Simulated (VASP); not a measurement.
# MgO (I4mm) in VASP: single point with PBE

Aim: the single point of MgO with PBE.

Everything below comes from runs of VASP 6.6.1. Logs are shortened: lines on timing, memory, paths and dates and some standing lists are left out, and cuts for length are marked.

## Step 1: The cell of the first run

It takes space group I4mm (No. 107, tetragonal). Conventional cell: a = 3.008 Å, b = 3.008 Å, c = 4.254 Å, α = 90.00°, β = 90.00°, γ = 90.00°. Mg (site symmetry 4mm) has 6 O at 2.08 to 2.18 Å within 2.7 Å. Within 2.7 Å of O (site symmetry 4mm) lie 6 Mg at 2.08 to 2.18 Å.

## Step 2: Single point, PBE

INCAR reads:

```
SYSTEM = MgO
PREC = Accurate
ENCUT = 600
EDIFF = 1E-6
ISMEAR = 0
SIGMA = 0.05
LREAL = .False.
LASPH = .True.
NELM = 120
ALGO = Normal
ISIF = 2
LWAVE = .False.
LCHARG = .False.
GGA = PE
ISYM = 0
NBANDS = 11
GGA_COMPAT = .False.
```

KPOINTS reads:

```
regular mesh
0
Gamma
  12 12 12
  0 0 0
```

POSCAR reads:

```
MgO
1.0
    0.0000000000      2.1269229054      2.1269229054
    2.1269229054      0.0000000000      2.1269229054
    2.1269229054      2.1269229054      0.0000000000
Mg O
1 1
Direct
    0.0117540697     -0.0117540697      0.0117540697
    0.5000000000      0.5000000000      0.5000000000
```

Potentials or basis: VASP PAW PBE potentials, release 64 (Mg, O).

Run with:

```
cat potpaw_PBE.64/Mg/POTCAR potpaw_PBE.64/O/POTCAR > POTCAR
mpirun -np 1 vasp_std > vasp.out
```

OUTCAR:

```text
SYSTEM = MgO
   PREC = Accurate
   ENCUT = 600
   EDIFF = 1E-6
   ISMEAR = 0
   LREAL = .False.
   LASPH = .True.
   NELM = 120
   ISIF = 2
   GGA = PE
   ISYM = 0

 ion  position               nearest neighbor table
   1  0.012  0.988  0.012-   2 2.08   2 2.13   2 2.13   2 2.13   2 2.13   2 2.18
   2  0.500  0.500  0.500-   1 2.08   1 2.13   1 2.13   1 2.13   1 2.13   1 2.18

IMPORTANT INFORMATION: All symmetrisations will be switched off!
NOSYMM: (Re-)initialisation of all symmetry stuff for point group C_1.

----------------------------------------------------------------------------------------

                                     Primitive cell

  volume of cell :      19.2436

  direct lattice vectors                    reciprocal lattice vectors
     0.000000000  2.126922905  2.126922905    -0.235081393  0.235081393  0.235081393
     2.126922905  0.000000000  2.126922905     0.235081393 -0.235081393  0.235081393
     2.126922905  2.126922905  0.000000000     0.235081393  0.235081393 -0.235081393

  length of vectors
     3.007923219  3.007923219  3.007923219     0.407172917  0.407172917  0.407172917

  position of ions in fractional coordinates (direct lattice)
     0.011754070  0.988245930  0.011754070
     0.500000000  0.500000000  0.500000000

  ion indices of the primitive-cell ions
   primitive index   ion index
                 1           1
                 2           2

----------------------------------------------------------------------------------------

 KPOINTS: regular mesh

Automatic generation of k-mesh.
 Grid dimensions read from file:
 generate k-points for:   12   12   12

 Generating k-lattice:

  Cartesian coordinates                     Fractional coordinates (reciprocal lattice)
    -0.019590116  0.019590116  0.019590116     0.083333333  0.000000000  0.000000000
     0.019590116 -0.019590116  0.019590116     0.000000000  0.083333333  0.000000000
     0.019590116  0.019590116 -0.019590116     0.000000000  0.000000000  0.083333333

  Length of vectors
     0.033931076  0.033931076  0.033931076

  Shift w.r.t. Gamma in fractional coordinates (k-lattice)
     0.000000000  0.000000000  0.000000000

 Subroutine IBZKPT returns following result:
 ===========================================

 Found    868 irreducible k-points:

 Following reciprocal coordinates:
            Coordinates               Weight
  0.000000  0.000000  0.000000      1.000000
  0.083333  0.000000  0.000000      2.000000
  0.000000  0.083333  0.000000      2.000000
  0.000000  0.000000  0.083333      2.000000
  0.083333  0.083333  0.083333      2.000000
  0.166667  0.000000  0.000000      2.000000
[... 16 lines left out ...]
  0.000000  0.500000  0.000000      1.000000
  0.000000  0.000000  0.500000      1.000000
 [... further k-points ...]
   k-points           NKPTS =    868   k-points in BZ     NKDIM =    868   number of bands    NBANDS=     11
   number of dos      NEDOS =    301   number of ions     NIONS =      2
   total plane-waves  NPLWV =  13824
   dimension x,y,z NGX =    24 NGY =   24 NGZ =   24
   dimension x,y,z NGXF=    48 NGYF=   48 NGZF=   48
   ions per type =               1   1
   NGX,Y,Z   is equivalent  to a cutoff of  13.26, 13.26, 13.26 a.u.
   NGXF,Y,Z  is equivalent  to a cutoff of  26.53, 26.53, 26.53 a.u.
 SYSTEM =  MgO
   PREC   = accura    normal or accurate (medium, high low for compatibility)
   ISTART =      0    job   : 0-new  1-cont  2-samecut
   ICHARG =      2    charge: 1-file 2-atom 10-const
   ISPIN  =      1    spin polarized calculation?
   LNONCOLLINEAR =      F non collinear calculations
   LSORBIT =      F    spin-orbit coupling
   LASPH  =      T    aspherical Exc in radial PAW
   ENCUT  =  600.0 eV  44.10 Ry    6.64 a.u.   6.01  6.01  6.01*2*pi/ulx,y,z
   NELM   =    120;   NELMIN=  2; NELMDL= -5     # of ELM steps
   EDIFF  = 0.1E-05   stopping-criterion for ELM
   LREAL  =      F    real-space projection
   EDIFFG = 0.1E-04   stopping-criterion for IOM
   NSW    =      0    number of steps for IOM
   IBRION =     -1    ionic relax: 0-MD 1-quasi-New 2-CG
   NFREE  =      0    steps in history (QN), initial steepest desc. (CG)
   ISIF   =      2    stress and relaxation
   ISYM   =      0    0-nonsym 1-usesym 2-fastsym
   POTIM  = 0.5000    time-step for ionic-motion
   TEBEG  =    0.0;   TEEND  =   0.0 temperature during run
   PSTRESS=    0.0 pullay stress
   NELECT =       8.0000    total number of electrons
   NUPDOWN=      -1.0000    fix difference up-down
   EMIN   =  10.00;   EMAX   =-10.00  energy-range for DOS
   EFERMI =   0.00;   METHOD = LEGACY
   ISMEAR =     0;   SIGMA  =   0.05  broadening in eV -4-tet -1-fermi 0-gaus
   EFERMI_NEDOS =   21; number of points for ismear=-14 and -15
   IALGO  =     38    algorithm
   IMIX   =      4    mixing-type and parameters
     AMIX     =   0.40;   BMIX     =  1.00
     AMIX_MAG =   1.60;   BMIX_MAG =  1.00
  volume/ion in A,a.u.               =       9.62        64.93
  Fermi-wavevector in a.u.,A,eV,Ry     =   1.221827  2.308918 20.311613  1.492861
  Thomas-Fermi vector in A             =   2.356996
   LORBIT       =      0    0 simple, 1 ext, 2 COOP (PROOUT), +10 PAW based schemes
   GGA     = PE    functional components
   LHFCALC =     F    Hartree Fock is set to
   AEXX    =    0.0000 exact exchange contribution
   IVDW    =     0    specifies the selected vdW correction
   LEPSILON=     F    determine dielectric tensor
   LRPA    =     F    only Hartree local field effects (RPA)
 non-spin polarized calculation
 Gauss-broadening in eV      SIGMA  =   0.05
  energy-cutoff  :      600.00
  volume of cell :       19.24
 maximum number of plane-waves:       654
   NGX = 13   NGY = 13   NGZ = 13

 number of electron       8.0000004 magnetization

 Free energy of the ion-electron system (eV)
  ---------------------------------------------------
  ext. energy  EPLUGINS =         0.00000000
  ---------------------------------------------------
  free energy    TOTEN  =       -11.90881100 eV

  energy without entropy =      -11.90881100  energy(sigma->0) =      -11.90881100

 E-fermi :   3.2197     XC(G=0): -10.9380

 val. band max:        2.9640583891   @ k =   0.0000   0.0000   0.0000
 cond. band min:       7.4083051321   @ k =   0.0000   0.0000   0.0000
 fundamental gap:      4.4442467430
 Fermi energy:         3.2197004422

 k-point     1 :       0.0000    0.0000    0.0000
  band No.  band energies     occupation
      1     -14.1485      2.00000
      2       2.9605      2.00000
      3       2.9641      2.00000
      4       2.9641      2.00000
      5       7.4083      0.00000
      6      18.6043      0.00000
      7      18.6094      0.00000
      8      18.6094      0.00000
      9      22.4326      0.00000
     10      24.1815      0.00000
     11      24.1871      0.00000

 k-point     2 :       0.0833    0.0000    0.0000
  band No.  band energies     occupation
      1     -14.0785      2.00000
      2       2.4948      2.00000
      3       2.9179      2.00000
      4       2.9193      2.00000
      5       7.8669      0.00000
      6      17.6506      0.00000
      7      18.7696      0.00000
      8      18.7714      0.00000
      9      23.5739      0.00000
     10      23.5822      0.00000
     11      23.6887      0.00000

 k-point     3 :       0.0000    0.0833    0.0000
  band No.  band energies     occupation
      1     -14.0785      2.00000
      2       2.4948      2.00000
      3       2.9179      2.00000
      4       2.9193      2.00000
      5       7.8669      0.00000
      6      17.6506      0.00000
      7      18.7696      0.00000
      8      18.7714      0.00000
      9      23.5739      0.00000
     10      23.5822      0.00000
     11      23.6887      0.00000

 k-point     4 :       0.0000    0.0000    0.0833
  band No.  band energies     occupation
      1     -14.0785      2.00000
      2       2.4948      2.00000
      3       2.9179      2.00000
      4       2.9193      2.00000
      5       7.8669      0.00000
      6      17.6506      0.00000
      7      18.7696      0.00000
      8      18.7714      0.00000
      9      23.5739      0.00000
     10      23.5822      0.00000
     11      23.6887      0.00000

 k-point     5 :       0.0833    0.0833    0.0833
  band No.  band energies     occupation
      1     -14.0785      2.00000
      2       2.4948      2.00000
      3       2.9179      2.00000
      4       2.9193      2.00000
      5       7.8669      0.00000
      6      17.6506      0.00000
      7      18.7696      0.00000
      8      18.7714      0.00000
      9      23.5739      0.00000
     10      23.5822      0.00000
     11      23.6887      0.00000
[... 211 lines left out ...]
 k-point    21 :       0.4167    0.4167    0.4167
  band No.  band energies     occupation
      1     -13.0341      2.00000
      2      -1.2822      2.00000
      3       2.3826      2.00000
      4       2.3841      2.00000
      5      10.6339      0.00000
      6      15.1256      0.00000
      7      19.0573      0.00000
      8      19.0651      0.00000
      9      23.5388      0.00000
     10      24.5920      0.00000
     11      24.6041      0.00000

 k-point    22 :       0.5000    0.0000    0.0000
  band No.  band energies     occupation
      1     -12.9391      2.00000
      2      -1.5216      2.00000
      3       2.3442      2.00000
      4       2.3457      2.00000
      5      10.6777      0.00000
      6      15.2243      0.00000
      7      18.9725      0.00000
      8      18.9827      0.00000
      9      23.4095      0.00000
     10      25.1065      0.00000
     11      25.1138      0.00000

 k-point    23 :       0.0000    0.5000    0.0000
  band No.  band energies     occupation
      1     -12.9391      2.00000
      2      -1.5216      2.00000
      3       2.3442      2.00000
      4       2.3457      2.00000
      5      10.6777      0.00000
      6      15.2243      0.00000
      7      18.9725      0.00000
      8      18.9827      0.00000
      9      23.4095      0.00000
     10      25.1065      0.00000
     11      25.1138      0.00000

 k-point    24 :       0.0000    0.0000    0.5000
  band No.  band energies     occupation
      1     -12.9391      2.00000
      2      -1.5216      2.00000
      3       2.3442      2.00000
      4       2.3457      2.00000
      5      10.6777      0.00000
      6      15.2243      0.00000
      7      18.9725      0.00000
      8      18.9827      0.00000
      9      23.4095      0.00000
     10      25.1065      0.00000
     11      25.1138      0.00000

 [... further k-points ...]

------------------------ aborting loop because EDIFF is reached ----------------------------------------

  FORCE on cell =-STRESS in cart. coord.  units (eV):
  Direction    XX          YY          ZZ          XY          YZ          ZX
  --------------------------------------------------------------------------------------
  -------------------------------------------------------------------------------------
  Total       -0.1262379     -0.0291193     -0.1262374      0.0000033      0.0000032      0.0000040
  in kB      -10.5103034     -2.4244070    -10.5102590      0.0002762      0.0002676      0.0003298
  external PRESSURE =      -7.8149898 kB  Pullay stress =       0.0000000 kB

 VOLUME and BASIS-vectors are now :
 -----------------------------------------------------------------------------
  energy-cutoff  :      600.00
  volume of cell :       19.24
      direct lattice vectors                 reciprocal lattice vectors
     0.000000000  2.126922905  2.126922905    -0.235081393  0.235081393  0.235081393
     2.126922905  0.000000000  2.126922905     0.235081393 -0.235081393  0.235081393
     2.126922905  2.126922905  0.000000000     0.235081393  0.235081393 -0.235081393

 POSITION                                       TOTAL-FORCE (eV/Angst)
 -----------------------------------------------------------------------------------
      2.12692      0.05000      2.12692         0.000000     -0.243872     -0.000000
      2.12692      2.12692      2.12692        -0.000000      0.243872      0.000000
 -----------------------------------------------------------------------------------
    total drift:                               -0.000000      0.000158     -0.000000

  FREE ENERGIE OF THE ION-ELECTRON SYSTEM (eV)
  ---------------------------------------------------
  free  energy   TOTEN  =       -11.9088109985 eV

  energy  without entropy=      -11.9088109985  energy(sigma->0) =      -11.90881100
```

Run time: 87 s. Hardware: 1 thread of Intel Xeon 8259CL, shared host; peak memory 0.35 GiB.

Results:

```
Free energy            : -11.9088 eV
Pressure               : -0.8 GPa
Largest force          : 0.244 eV/Å
Band gap on the k mesh : 4.44 eV
```

Forces in eV/Å, atoms in the order of the input:
```
Mg   0.000 -0.244  0.000
O    0.000  0.244  0.000
```

Levels at points of the mesh, in eV from the valence-band top:
```csv
k point,band 1,band 2,band 3,band 4,band 5,band 6,band 7,band 8
"(0.00, 0.00, 0.00)",-17.11,0.00,0.00,0.00,4.44,15.64,15.65,15.65
"(0.50, 0.00, 0.00)",-15.90,-4.49,-0.62,-0.62,7.71,12.26,16.01,16.02
"(0.00, 0.50, 0.00)",-15.90,-4.49,-0.62,-0.62,7.71,12.26,16.01,16.02
"(0.00, 0.00, 0.50)",-15.90,-4.49,-0.62,-0.62,7.71,12.26,16.01,16.02
"(0.50, 0.50, 0.50)",-15.90,-4.49,-0.62,-0.62,7.71,12.26,16.01,16.02
"(0.50, 0.50, 0.00)",-15.66,-3.96,-1.31,-1.31,9.09,9.64,12.79,18.52
"(0.00, 0.50, 0.50)",-15.66,-3.96,-1.31,-1.31,9.09,9.64,12.79,18.52
"(0.50, 0.00, 0.50)",-15.66,-3.96,-1.31,-1.31,9.09,9.64,12.79,18.53
```
